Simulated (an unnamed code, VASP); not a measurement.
## Mo: VASP beside the unnamed code

The input INCAR:

```
  PREC = Accurate
  ENCUT = 520
  EDIFF = 1E-6
  ISMEAR = -1
  SIGMA = 0.1
  LREAL = F
  LASPH = T
  NELM = 60
  ALGO = Normal
  ISIF = 2
  LWAVE = F
  LCHARG = F
  NBANDS = 13
```

File KPOINTS:

```
regular mesh
0
Gamma
  23 23 23
```

The input POSCAR:

```
Mo
1.0
   -1.5970099460      1.5970099460      1.5970099460
    1.5970099460     -1.5970099460      1.5970099460
    1.5970099460      1.5970099460     -1.5970099460
Mo
1
Direct
    0.0000000000      0.0000000000      0.0000000000
```

Input for the unnamed code:

```yaml
crystal:
  lattice:
    - [-1.597009946, 1.597009946, 1.597009946]
    - [1.597009946, -1.597009946, 1.597009946]
    - [1.597009946, 1.597009946, -1.597009946]
  atoms:
    - { symbol: Mo, position: [0.0, 0.0, 0.0] }
hamiltonian:
  xc: lda
  pseudopotentials:
    kind: paw
    paw:
      Mo: "pseudopotentials/Mo.paw"
basis:
  ecutwfc: 420
  fft_grid_basis: typed
kpoints:
  mp_grid: { grid: [23, 23, 23], shift: [0, 0, 0] }
magnetization:
  spin_polarized: false
scf:
  occupations: { method: fermi_dirac, width: 0.1 }
output:
  stress: true
```

Alike in both runs: task single point; functional LDA; k mesh 23 × 23 × 23; occupations fermi-dirac, width 0.1 eV; no spin polarisation.

```csv
,VASP,unnamed code
version,VASP 6.6.1,unnamed code
potentials or method,"VASP PAW LDA potentials, release 64 (Mo_sv), cutoff 520 eV","plane waves (420 eV) with PAW, scalar-relativistic"
valence electrons in the cell,14,14
```

VASP gave:

| Quantity | Value |
| --- | --- |
| pressure (GPa) | -18.5 |

What did the unnamed code give for the same quantities?

Pressure (GPa): -19.4.

LDA's correlation is that of Perdew and Zunger in VASP and of Perdew and Wang (1992) in the unnamed code.
